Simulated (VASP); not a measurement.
# Zn in VASP: notebook

Zn is run at these levels: PBE0, PBEsol, B3LYP; tasks: single point.

All numbers are computed with VASP 6.6.1; they aren't measurements. Logs are shortened: lines on timing, memory, paths and dates and some standing lists are left out, and cuts for length are marked.

**1. The cell of the first run**

Symmetry: P6_3/mmc, No. 194, hexagonal system. Conventional cell: a = 2.722 Å, b = 2.722 Å, c = 5.063 Å, α = 90.00°, β = 90.00°, γ = 120.00°. Within 3.6 Å of Zn (site symmetry -6m2) lie 12 Zn at 2.72 to 2.98 Å.

**2. Single point, PBE0**

Input file POSCAR:

```
Zn
1.0
    2.7223662359      0.0000000000      0.0000000000
   -1.3611831179      2.3576383187      0.0000000000
    0.0000000000      0.0000000000      5.0633972761
Zn
2
Direct
    0.6666666667      0.3333333333      0.7500000000
    0.3333333333      0.6666666667      0.2500000000
```

Input file INCAR.step1:

```
SYSTEM = Zn
PREC = Accurate ; ENCUT = 520
EDIFF = 1E-5 ; ISMEAR = -1
SIGMA = 0.05 ; LREAL = .False.
LASPH = .True. ; NELM = 60
ALGO = Normal ; ISIF = 2
LWAVE = .True. ; LCHARG = .False.
NBANDS = 19 ; GGA = PE
KPAR = 2
```

Input file INCAR.step2:

```
SYSTEM = Zn
PREC = Accurate ; ENCUT = 520
EDIFF = 1E-6 ; ISMEAR = -1
SIGMA = 0.05 ; LREAL = .False.
LASPH = .True. ; NELM = 60
ALGO = Normal ; ISIF = 2
LWAVE = .False. ; LCHARG = .False.
GGA = PE ; LHFCALC = .True.
AEXX = 0.25 ; PRECFOCK = Normal
NBANDS = 19 ; ISTART = 1
KPAR = 2
```

Input file KPOINTS:

```
regular mesh
0
Gamma
  8 8 4
  0 0 0
```

Potentials or basis: VASP PAW PBE potentials, release 64 (Zn).

On the command line:

```bash
cat potpaw_PBE.64/Zn/POTCAR > POTCAR
cp INCAR.step1 INCAR
mpirun -np 2 vasp_std > vasp.out
cp INCAR.step2 INCAR
mpirun -np 2 vasp_std > vasp.out
```

OUTCAR:

```text
SYSTEM = Zn
   PREC = Accurate
   ENCUT = 520
   EDIFF = 1E-6
   ISMEAR = -1
   LREAL = .False.
   LASPH = .True.
   NELM = 60
   ISIF = 2
   GGA = PE
   LHFCALC = .True.
   AEXX = 0.25
   PRECFOCK = Normal
   ISTART = 1

 ion  position               nearest neighbor table
   1  0.667  0.333  0.750-   2 2.98   2 2.98   2 2.98   2 2.98   2 2.98   2 2.98
   2  0.333  0.667  0.250-   1 2.98   1 2.98   1 2.98   1 2.98   1 2.98   1 2.98

  LATTYP: Found a hexagonal cell.
 ALAT       =     2.7223662359
 C/A-ratio  =     1.8599250936

  Lattice vectors:

 A1 = (   2.7223662359,   0.0000000000,   0.0000000000)
 A2 = (  -1.3611831179,   2.3576383187,   0.0000000000)
 A3 = (   0.0000000000,   0.0000000000,   5.0633972761)

Analysis of symmetry for initial positions (statically):
=====================================================================
 Subroutine PRICEL returns:
 Original cell was already a primitive cell.

 Routine SETGRP: Setting up the symmetry group for a
 hexagonal supercell.

 Subroutine GETGRP returns: Found 24 space group operations
 (whereof 12 operations were pure point group operations)
 out of a pool of 24 trial point group operations.

The static configuration has the point symmetry D_3d.
 The point group associated with its full space group is D_6h.

Analysis of symmetry for dynamics (positions and initial velocities):
=====================================================================
 Subroutine PRICEL returns:
 Original cell was already a primitive cell.

 Routine SETGRP: Setting up the symmetry group for a
 hexagonal supercell.

 Subroutine GETGRP returns: Found 24 space group operations
 (whereof 12 operations were pure point group operations)
 out of a pool of 24 trial point group operations.

The dynamic configuration has the point symmetry D_3d.
 The point group associated with its full space group is D_6h.

 Subroutine INISYM returns: Found 24 space group operations
 (whereof 12 operations are pure point group operations),
 and found     1 'primitive' translations

----------------------------------------------------------------------------------------

                                     Primitive cell

  volume of cell :      32.4987

  direct lattice vectors                    reciprocal lattice vectors
     2.722366236  0.000000000  0.000000000     0.367327506  0.212076634  0.000000000
[... 89 lines left out ...]
   NSW    =      0    number of steps for IOM
   IBRION =     -1    ionic relax: 0-MD 1-quasi-New 2-CG
   NFREE  =      0    steps in history (QN), initial steepest desc. (CG)
   ISIF   =      2    stress and relaxation
   ISYM   =      3    0-nonsym 1-usesym 2-fastsym
   POTIM  = 0.5000    time-step for ionic-motion
   TEBEG  =    0.0;   TEEND  =   0.0 temperature during run
   PSTRESS=    0.0 pullay stress
   NELECT =      24.0000    total number of electrons
   NUPDOWN=      -1.0000    fix difference up-down
   EMIN   =  10.00;   EMAX   =-10.00  energy-range for DOS
   EFERMI =   0.00;   METHOD = LEGACY
   ISMEAR =    -1;   SIGMA  =   0.05  broadening in eV -4-tet -1-fermi 0-gaus
   EFERMI_NEDOS =   21; number of points for ismear=-14 and -15
   IALGO  =     38    algorithm
   IMIX   =      1    mixing-type and parameters
     AMIX     =   0.40;   BMIX     =  1.00
     AMIX_MAG =   1.60;   BMIX_MAG =  1.00
  volume/ion in A,a.u.               =      16.25       109.66
  Fermi-wavevector in a.u.,A,eV,Ry     =   1.479756  2.796333 29.792360  2.189677
  Thomas-Fermi vector in A             =   2.593874
   LORBIT       =      0    0 simple, 1 ext, 2 COOP (PROOUT), +10 PAW based schemes
   GGA     = PE    functional components
   LHFCALC =     T    Hartree Fock is set to
   PRECFOCK=normal    Normal, Fast or Accurate (Low or Medium for compatibility)
   ENCUT4O =  -1.0   cutoff for four orbital integrals eV
   NKREDX  =     1    reduce k-point grid by
   NKREDY  =     1    reduce k-point grid by
   NKREDZ  =     1    reduce k-point grid by
   AEXX    =    0.2500 exact exchange contribution
   HFSCREEN=    0.0000 screening length (either q_TF or 0.3 A-1)
   HFSCREENC=   0.0000 screening length for correlation (either q_TF or 0.3 A-1)
   ENCUTFOCK=  -1.0 apply spherical cutoff to Coloumb kernel
   IVDW    =     0    specifies the selected vdW correction
   LEPSILON=     F    determine dielectric tensor
   LRPA    =     F    only Hartree local field effects (RPA)
 non-spin polarized calculation
  energy-cutoff  :      520.00
  volume of cell :       32.50
 maximum number of plane-waves:       884
  NGX = 16; NGY = 16; NGZ = 30

 number of electron      23.9999985 magnetization

 Free energy of the ion-electron system (eV)
  ---------------------------------------------------
  ext. energy  EPLUGINS =         0.00000000
  ---------------------------------------------------
  free energy    TOTEN  =        -2.51027344 eV

  energy without entropy =       -2.50907379  energy(sigma->0) =       -2.50967362

 E-fermi :   2.2786     XC(G=0):  -8.7876

 val. band max:        2.1929737752   @ k =   0.3750  -0.0000   0.0000
 cond. band min:       2.7803305196   @ k =   0.3750   0.2500   0.5000
 fundamental gap:      0.5873567444
 Fermi energy:         2.2786265991

 k-point     1 :       0.0000    0.0000    0.0000
  band No.  band energies     occupation
      1      -8.9933      2.00000
      2      -8.2233      2.00000
      3      -7.7829      2.00000
      4      -7.5474      2.00000
      5      -7.5474      2.00000
      6      -7.5049      2.00000
[... 505 lines left out ...]
      6      -7.2411      2.00000
[... 11 lines left out ...]
     18      16.0173      0.00000
     19      18.7702      0.00000

 [... further k-points ...]

------------------------ aborting loop because EDIFF is reached ----------------------------------------

  FORCE on cell =-STRESS in cart. coord.  units (eV):
  Direction    XX          YY          ZZ          XY          YZ          ZX
  --------------------------------------------------------------------------------------
  -------------------------------------------------------------------------------------
  Total       -0.7925431     -0.7925431     -1.1279338     -0.0000000      0.0000000      0.0000000
  in kB      -39.0721905    -39.0721905    -55.6068711     -0.0000000      0.0000000      0.0000000
  external PRESSURE =     -44.5837507 kB  Pullay stress =       0.0000000 kB

 VOLUME and BASIS-vectors are now :
 -----------------------------------------------------------------------------
  energy-cutoff  :      520.00
  volume of cell :       32.50
      direct lattice vectors                 reciprocal lattice vectors
     2.722366236  0.000000000  0.000000000     0.367327506  0.212076634  0.000000000
    -1.361183118  2.357638319  0.000000000     0.000000000  0.424153269  0.000000000
     0.000000000  0.000000000  5.063397276     0.000000000  0.000000000  0.197495860

 POSITION                                       TOTAL-FORCE (eV/Angst)
 -----------------------------------------------------------------------------------
      1.36118      0.78588      3.79755         0.000000      0.000000      0.000000
     -0.00000      1.57176      1.26585        -0.000000      0.000000     -0.000000
 -----------------------------------------------------------------------------------
    total drift:                                0.000000      0.000000     -0.000000

  FREE ENERGIE OF THE ION-ELECTRON SYSTEM (eV)
  ---------------------------------------------------
  free  energy   TOTEN  =        -2.5102734426 eV

  energy  without entropy=       -2.5090737875  energy(sigma->0) =       -2.50967362
```

OUTCAR.step1:

```text
SYSTEM = Zn
   PREC = Accurate
   ENCUT = 520
   EDIFF = 1E-5
   ISMEAR = -1
   LREAL = .False.
[... 752 lines left out ...]
      1.36118      0.78588      3.79755        -0.000000      0.000000     -0.000000
     -0.00000      1.57176      1.26585         0.000000     -0.000000      0.000000
 -----------------------------------------------------------------------------------
    total drift:                               -0.000000      0.000000      0.000000

  FREE ENERGIE OF THE ION-ELECTRON SYSTEM (eV)
  ---------------------------------------------------
  free  energy   TOTEN  =        -2.1647872813 eV

  energy  without entropy=       -2.1599501482  energy(sigma->0) =       -2.16236871
```

Wall time 59 min (2 MPI ranks of Intel Xeon Platinum 8488C (Sapphire Rapids), shared host); peak memory 0.16 GiB.

What came out:

* Free energy: -2.5103 eV
* Pressure: -4.5 GPa
* Band gap on the k mesh: zero (bands 12 and 13 overlap by 5.49 eV)

Caveat: the cell stands under tension; the PAW data sets were made with another functional, which shifts forces and pressure a little.

**3. Single point, PBEsol (atoms moved at random)**

Input file INCAR:

```
SYSTEM = Zn
ALGO = Fast
EDIFF = 1E-6
ENCUT = 520
GGA = PS
ISIF = 2
ISMEAR = -1
LASPH = .TRUE.
LCHARG = .FALSE.
LREAL = .FALSE.
LWAVE = .FALSE.
NBANDS = 19
NELM = 60
PREC = Accurate
SIGMA = 0.05
```

Input file KPOINTS:

```
k-points
0
G
  11 11 6
  0 0 0
```

Input file POSCAR:

```
Zn
1.0
    2.6700000000      0.0000000000      0.0000000000
   -1.3350000000      2.3122878281      0.0000000000
    0.0000000000      0.0000000000      4.9660000000
Zn
2
Direct
    0.6654170000      0.3197430000      0.7489310000
    0.3225700000      0.6801310000      0.2510750000
```

Potentials or basis: VASP PAW PBE potentials, release 64 (Zn).

On the command line:

```bash
cat potpaw_PBE.64/Zn/POTCAR > POTCAR
mpirun -np 1 vasp_std > vasp.out
```

Wall time 86 s (1 thread of Intel Xeon Platinum 8488C (Sapphire Rapids), shared host); peak memory 0.27 GiB.

Results (log left out):

| Property | Result |
| --- | --- |
| Free energy | -3.1175 eV |
| Pressure | -5.1 GPa |
| Largest force | 0.046 eV/Å |
| Band gap on the k mesh | zero (bands 12 and 13 overlap by 4.79 eV) |

Forces in eV/Å, atoms in the order of the input:
```
Zn  -0.027  0.031  0.020
Zn   0.027 -0.031 -0.020
```

Stress tensor (GPa, compression positive):
```
-5.00 -0.07 -0.01
-0.07 -5.13  0.01
-0.01  0.01 -5.12
```

Levels at points of the mesh, in eV from the Fermi level:
| k point | band 8 | band 9 | band 10 | band 11 | band 12 | band 13 | band 14 | band 15 | band 16 | band 17 |
| --- | --- | --- | --- | --- | --- | --- | --- | --- | --- | --- |
| (0.00, 0.00, 0.00) | -7.14 | -7.09 | -6.94 | -6.89 | -3.48 | -2.93 | 13.61 | 17.24 | 17.33 | 17.62 |
| (0.00, 0.00, 0.50) | -7.43 | -7.00 | -7.00 | -7.00 | -6.99 | 4.62 | 4.69 | 18.72 | 18.73 | 18.75 |

Caveat: the cell differs from its parent crystal (atoms moved at random); the cell stands under tension; the PAW data sets were made with another functional, which shifts forces and pressure a little.

**4. Single point, B3LYP**

This run uses another cell than the first one, of 15.33 Å³/atom.

Input file POSCAR:

```
Zn
1.0
    2.6700000000      0.0000000000      0.0000000000
   -1.3350000000      2.3122878281      0.0000000000
    0.0000000000      0.0000000000      4.9660000000
Zn
2
Direct
    0.6666666667      0.3333333333      0.7500000000
    0.3333333333      0.6666666667      0.2500000000
```

Input file INCAR.step1:

```
SYSTEM = Zn
PREC = Accurate
ENCUT = 520
EDIFF = 1E-5
ISMEAR = -1
SIGMA = 0.05
LREAL = .False.
LASPH = .True.
NELM = 80
ALGO = Normal
ISIF = 2
LWAVE = .True.
NBANDS = 19
GGA = PE
```

Input file INCAR.step2:

```
SYSTEM = Zn
PREC = Accurate
ENCUT = 520
EDIFF = 1E-6
ISMEAR = -1
SIGMA = 0.05
LREAL = .False.
LASPH = .True.
NELM = 80
ALGO = Normal
ISIF = 2
LWAVE = .False.
LCHARG = .True.
GGA = B3
LHFCALC = .True.
AEXX = 0.2
AGGAX = 0.72
AGGAC = 0.81
ALDAC = 0.19
PRECFOCK = Normal
LELF = .True.
LVHAR = .True.
NBANDS = 19
ISTART = 1
```

Input file KPOINTS:

```
regular mesh
0
Gamma
  6 6 3
  0 0 0
```

On the command line:

```bash
cat potpaw_PBE.64/Zn/POTCAR > POTCAR
cp INCAR.step1 INCAR
mpirun -np 1 vasp_std > vasp.out
cp INCAR.step2 INCAR
mpirun -np 1 vasp_std > vasp.out
```

Wall time 24 min (1 thread of AMD EPYC 7R32 (Zen 2), shared host); peak memory 0.12 GiB.

It converged, with:

```yaml
Free_energy: -1.1323 eV
Pressure: 3.5 GPa
Band_gap_on_the_k_mesh: zero (bands 12 and 13 overlap by 4.88 eV)
```

Stress tensor (GPa, compression positive):
```
0.55 0.00 0.00
0.00 0.55 0.00
0.00 0.00 9.27
```

Levels at points of the mesh, in eV from the Fermi level:
| k point | band 10 | band 11 | band 12 | band 13 | band 14 | band 15 |
| --- | --- | --- | --- | --- | --- | --- |
| (0.00, 0.00, 0.00) | -9.75 | -9.75 | -4.49 | -4.32 | 14.23 | 18.02 |
| (0.50, 0.00, 0.00) | -9.53 | -3.66 | -3.06 | 2.80 | 3.86 | 4.32 |

Caveat: the k points lie up to 0.45 Å⁻¹ apart, too coarse for converged energies and pressures of a metal; the PAW data sets were made with another functional, which shifts forces and pressure a little.

**5. Summary**

```csv
level,cell,k mesh,grid for exact exchange (PRECFOCK),share of exact exchange,gap on the mesh (eV),pressure (GPa)
PBE0,"a = 2.722, b = 2.722, c = 5.063 Å, angles 90.0, 90.0, 120.0°, 2 atoms, atomic positions A",8 × 8 × 4,Normal,0.25,none,-4.5
PBEsol,"a = 2.670, b = 2.670, c = 4.966 Å, angles 90.0, 90.0, 120.0°, 2 atoms, atomic positions B",11 × 11 × 6,-,-,none,-5.1
B3LYP,"a = 2.670, b = 2.670, c = 4.966 Å, angles 90.0, 90.0, 120.0°, 2 atoms, atomic positions A",6 × 6 × 3,Normal,0.2,none,3.5
```

Alike in all rows: task single point; potentials or basis VASP PAW PBE potentials, release 64 (Zn); no spin polarisation; cutoff (eV) 520; smearing fermi-dirac 0.05 eV.

Caveats: some runs use coarse meshes; the PAW data sets were made with another functional, which shifts forces and pressure a little; the cell stands under tension (at least some runs).

Absolute energies hang on the potentials; compare differences alone.

The gap in the log of VASP goes by the Fermi energy; the results here count the filled bands.